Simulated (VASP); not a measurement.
# Te3O (Fm-3m) in VASP: single point with PBE

Aim: the single point of Te3O with PBE.

Everything below comes from runs of VASP 6.6.1. Logs are shortened: lines on timing, memory, paths and dates and some standing lists are left out, and cuts for length are marked.

## Step 1: The cell of the first run

The structure is cubic, space group Fm-3m (No. 225). The conventional cell has a = 7.116 Å, b = 7.116 Å, c = 7.116 Å, α = 90.00°, β = 90.00°, γ = 90.00°. Within 4.1 Å of Te (site symmetry -43m) lie 10 Te at 3.08 to 3.56 Å and 4 O at 3.08 Å. Within 4.1 Å of Te (site symmetry m-3m) lie 8 Te at 3.08 Å and 6 O at 3.56 Å. O (site symmetry m-3m) has 14 Te at 3.08 to 3.56 Å within 4.1 Å.

The cell was generated, and may not be a known phase.

## Step 2: Single point, PBE

INCAR

```
ALGO     = Normal         # electronic algorithm
EDIFF    = 1E-6           # SCF threshold, eV
ENCUT    = 600            # plane-wave cutoff, eV
GGA      = PE             # functional
GGA_COMPAT= F            
ISIF     = 2              # what is computed and relaxed
ISMEAR   = 0              # smearing method
LASPH    = T              # aspherical terms in the spheres
LCHARG   = F              # write CHGCAR
LREAL    = F              # projectors in reciprocal space
LWAVE    = F              # write WAVECAR
NBANDS   = 20             # bands
NELM     = 120            # most SCF steps
PREC     = Accurate       # precision mode
SIGMA    = 0.2            # smearing width, eV
```

KPOINTS

```
k-points
0
Gamma
  5 5 5
```

POSCAR

```
Te3O
1.0
    0.0000000000      3.5580896213      3.5580896213
    3.5580896213      0.0000000000      3.5580896213
    3.5580896213      3.5580896213      0.0000000000
Te O
3 1
Direct
    0.2500000000      0.2500000000      0.2500000000
    0.7500000000      0.7500000000      0.7500000000
    0.5000000000      0.5000000000      0.5000000000
    0.0000000000      0.0000000000      0.0000000000
```

Potentials or basis: VASP PAW PBE potentials, release 64 (Te, O).

On the command line:

```console
> cat potpaw_PBE.64/Te/POTCAR potpaw_PBE.64/O/POTCAR > POTCAR
> mpirun -np 1 vasp_std > vasp.out
```

OUTCAR:

```text
EDIFF = 1E-6
   ENCUT = 600
   GGA = PE
   ISIF = 2
   ISMEAR = 0
   LASPH = T
   LREAL = F
   NELM = 120
   PREC = Accurate

 ion  position               nearest neighbor table
   1  0.250  0.250  0.250-   3 3.08   3 3.08   3 3.08   3 3.08   2 3.56   2 3.56   2 3.56   2 3.56
                             2 3.56   2 3.56
   2  0.750  0.750  0.750-   3 3.08   3 3.08   3 3.08   3 3.08   1 3.56   1 3.56   1 3.56   1 3.56
                             1 3.56   1 3.56
   3  0.500  0.500  0.500-   1 3.08   1 3.08   1 3.08   1 3.08   2 3.08   2 3.08   2 3.08   2 3.08

   4  0.000  0.000  0.000-

  LATTYP: Found a face centered cubic cell.
 ALAT       =     7.1161792426

  Lattice vectors:

 A1 = (   0.0000000000,   3.5580896213,   3.5580896213)
 A2 = (   3.5580896213,   0.0000000000,   3.5580896213)
 A3 = (   3.5580896213,   3.5580896213,   0.0000000000)

Analysis of symmetry for initial positions (statically):
=====================================================================
 Subroutine PRICEL returns:
 Original cell was already a primitive cell.

 Routine SETGRP: Setting up the symmetry group for a
 face centered cubic supercell.

 Subroutine GETGRP returns: Found 48 space group operations
 (whereof 48 operations were pure point group operations)
 out of a pool of 48 trial point group operations.

The static configuration has the point symmetry O_h .

Analysis of symmetry for dynamics (positions and initial velocities):
=====================================================================
 Subroutine PRICEL returns:
 Original cell was already a primitive cell.

 Routine SETGRP: Setting up the symmetry group for a
 face centered cubic supercell.

 Subroutine GETGRP returns: Found 48 space group operations
 (whereof 48 operations were pure point group operations)
 out of a pool of 48 trial point group operations.

The dynamic configuration has the point symmetry O_h .

 Subroutine INISYM returns: Found 48 space group operations
 (whereof 48 operations are pure point group operations),
 and found     1 'primitive' translations

----------------------------------------------------------------------------------------

                                     Primitive cell
[... 74 lines left out ...]
   ISPIN  =      1    spin polarized calculation?
   LNONCOLLINEAR =      F non collinear calculations
   LSORBIT =      F    spin-orbit coupling
   LASPH  =      T    aspherical Exc in radial PAW
   ENCUT  =  600.0 eV  44.10 Ry    6.64 a.u.  10.05 10.05 10.05*2*pi/ulx,y,z
   NELM   =    120;   NELMIN=  2; NELMDL= -5     # of ELM steps
   EDIFF  = 0.1E-05   stopping-criterion for ELM
   LREAL  =      F    real-space projection
   EDIFFG = 0.1E-04   stopping-criterion for IOM
   NSW    =      0    number of steps for IOM
   IBRION =     -1    ionic relax: 0-MD 1-quasi-New 2-CG
   NFREE  =      0    steps in history (QN), initial steepest desc. (CG)
   ISIF   =      2    stress and relaxation
   ISYM   =      2    0-nonsym 1-usesym 2-fastsym
   POTIM  = 0.5000    time-step for ionic-motion
   TEBEG  =    0.0;   TEEND  =   0.0 temperature during run
   PSTRESS=    0.0 pullay stress
   NELECT =      24.0000    total number of electrons
   NUPDOWN=      -1.0000    fix difference up-down
   EMIN   =  10.00;   EMAX   =-10.00  energy-range for DOS
   EFERMI =   0.00;   METHOD = LEGACY
   ISMEAR =     0;   SIGMA  =   0.20  broadening in eV -4-tet -1-fermi 0-gaus
   EFERMI_NEDOS =   21; number of points for ismear=-14 and -15
   IALGO  =     38    algorithm
   IMIX   =      4    mixing-type and parameters
     AMIX     =   0.40;   BMIX     =  1.00
     AMIX_MAG =   1.60;   BMIX_MAG =  1.00
  volume/ion in A,a.u.               =      22.52       151.99
  Fermi-wavevector in a.u.,A,eV,Ry     =   1.053380  1.990599 15.097150  1.109609
  Thomas-Fermi vector in A             =   2.188499
   LORBIT       =      0    0 simple, 1 ext, 2 COOP (PROOUT), +10 PAW based schemes
   GGA     = PE    functional components
   LHFCALC =     F    Hartree Fock is set to
   AEXX    =    0.0000 exact exchange contribution
   IVDW    =     0    specifies the selected vdW correction
   LEPSILON=     F    determine dielectric tensor
   LRPA    =     F    only Hartree local field effects (RPA)
 non-spin polarized calculation
 Gauss-broadening in eV      SIGMA  =   0.20
  energy-cutoff  :      600.00
  volume of cell :       90.09
 maximum number of plane-waves:      3022
   NGX = 21   NGY = 21   NGZ = 21

 number of electron      24.0000001 magnetization

 Free energy of the ion-electron system (eV)
  ---------------------------------------------------
  ext. energy  EPLUGINS =         0.00000000
  ---------------------------------------------------
  free energy    TOTEN  =       -12.37903090 eV

  energy without entropy =      -12.31395620  energy(sigma->0) =      -12.34649355

 E-fermi :   7.5853     XC(G=0): -10.3460

 val. band max:        7.5400150519   @ k =   0.4000   0.2000   0.0000
 cond. band min:       7.6805455442   @ k =  -0.4000   0.2000   0.0000
 fundamental gap:      0.1405304924
 Fermi energy:         7.5853381460

 k-point     1 :       0.0000    0.0000    0.0000
  band No.  band energies     occupation
      1      -8.5779      2.00000
      2      -6.2611      2.00000
      3      -2.1603      2.00000
      4      -0.8086      2.00000
      5       3.9806      2.00000
      6       3.9806      2.00000
[... 219 lines left out ...]
     19      15.2773      0.00000
     20      15.6879      0.00000

------------------------ aborting loop because EDIFF is reached ----------------------------------------

  FORCE on cell =-STRESS in cart. coord.  units (eV):
  Direction    XX          YY          ZZ          XY          YZ          ZX
  --------------------------------------------------------------------------------------
  -------------------------------------------------------------------------------------
  Total        0.0204638      0.0204638      0.0204638     -0.0000000      0.0000000      0.0000000
  in kB        0.3639281      0.3639281      0.3639281     -0.0000000      0.0000000      0.0000000
  external PRESSURE =       0.3639281 kB  Pullay stress =       0.0000000 kB

 VOLUME and BASIS-vectors are now :
 -----------------------------------------------------------------------------
  energy-cutoff  :      600.00
  volume of cell :       90.09
      direct lattice vectors                 reciprocal lattice vectors
     0.000000000  3.558089621  3.558089621    -0.140524847  0.140524847  0.140524847
     3.558089621  0.000000000  3.558089621     0.140524847 -0.140524847  0.140524847
     3.558089621  3.558089621  0.000000000     0.140524847  0.140524847 -0.140524847

 POSITION                                       TOTAL-FORCE (eV/Angst)
 -----------------------------------------------------------------------------------
      1.77904      1.77904      1.77904        -0.000000     -0.000000     -0.000000
      5.33713      5.33713      5.33713         0.000000      0.000000      0.000000
      3.55809      3.55809      3.55809         0.000000      0.000000      0.000000
      0.00000      0.00000      0.00000         0.000000      0.000000      0.000000
 -----------------------------------------------------------------------------------
    total drift:                               -0.000000      0.000000      0.000000

  FREE ENERGIE OF THE ION-ELECTRON SYSTEM (eV)
  ---------------------------------------------------
  free  energy   TOTEN  =       -12.3790308987 eV

  energy  without entropy=      -12.3139561981  energy(sigma->0) =      -12.34649355
```

OSZICAR:

```text
N       E                     dE             d eps       ncg     rms          rms(c)
DAV:   1     0.113983744074E+03    0.11398E+03   -0.10416E+04   400   0.114E+03
DAV:   2    -0.776355396596E+01   -0.12175E+03   -0.11837E+03   544   0.170E+02
DAV:   3    -0.160315927237E+02   -0.82680E+01   -0.81963E+01   472   0.491E+01
DAV:   4    -0.161337637629E+02   -0.10217E+00   -0.10213E+00   464   0.608E+00
DAV:   5    -0.161358146213E+02   -0.20509E-02   -0.20508E-02   456   0.888E-01    0.181E+01
DAV:   6    -0.171349543245E+02   -0.99914E+00   -0.27676E+01   440   0.367E+01    0.239E+01
DAV:   7    -0.130436965342E+02    0.40913E+01   -0.82357E+01   548   0.180E+01    0.999E+00
DAV:   8    -0.124250537335E+02    0.61864E+00   -0.50387E+00   504   0.913E+00    0.318E+00
DAV:   9    -0.123792977673E+02    0.45756E-01   -0.49455E-01   444   0.304E+00    0.223E+00
DAV:  10    -0.123836673162E+02   -0.43695E-02   -0.17553E-02   464   0.752E-01    0.157E+00
DAV:  11    -0.123802862708E+02    0.33810E-02   -0.88392E-03   484   0.350E-01    0.861E-01
DAV:  12    -0.123792907933E+02    0.99548E-03   -0.16459E-02   448   0.389E-01    0.247E-01
DAV:  13    -0.123792650259E+02    0.25767E-04   -0.68083E-04   452   0.149E-01    0.188E-01
DAV:  14    -0.123791287634E+02    0.13626E-03   -0.24814E-04   552   0.453E-02    0.142E-01
DAV:  15    -0.123790289601E+02    0.99803E-04   -0.41216E-04   456   0.732E-02    0.569E-02
DAV:  16    -0.123790313204E+02   -0.23603E-05   -0.25490E-05   464   0.224E-02    0.606E-02
DAV:  17    -0.123790308987E+02    0.42166E-06   -0.38358E-07   268   0.388E-03
   1 F= -.12379031E+02 E0= -.12346494E+02  d E =-.650747E-01
```

stdout:

```text
POSCAR found type information on POSCAR TeO
 POSCAR found :  2 types and       4 ions
 scaLAPACK will be used
 LDA part: xc-table for (Slater+PW92), standard interpolation
 POSCAR, INCAR and KPOINTS ok, starting setup
 FFT: planning ... GRIDC
 FFT: planning ... GRID_SOFT
 FFT: planning ... GRID
 WAVECAR not read
 entering main loop
```

It took 61 s on 1 thread of Intel Xeon 8481C, shared host; peak memory 0.24 GiB.

What came out:

| Property | Result |
| --- | --- |
| Free energy | -12.3790 eV |
| Pressure | 0.0 GPa |
| Band gap on the k mesh | zero (bands 12 and 13 overlap by 2.41 eV) |

Caveat: spin-orbit coupling is left out, which moves the levels of the heavy elements.

The gap in the log of VASP goes by the Fermi energy; the results here count the filled bands.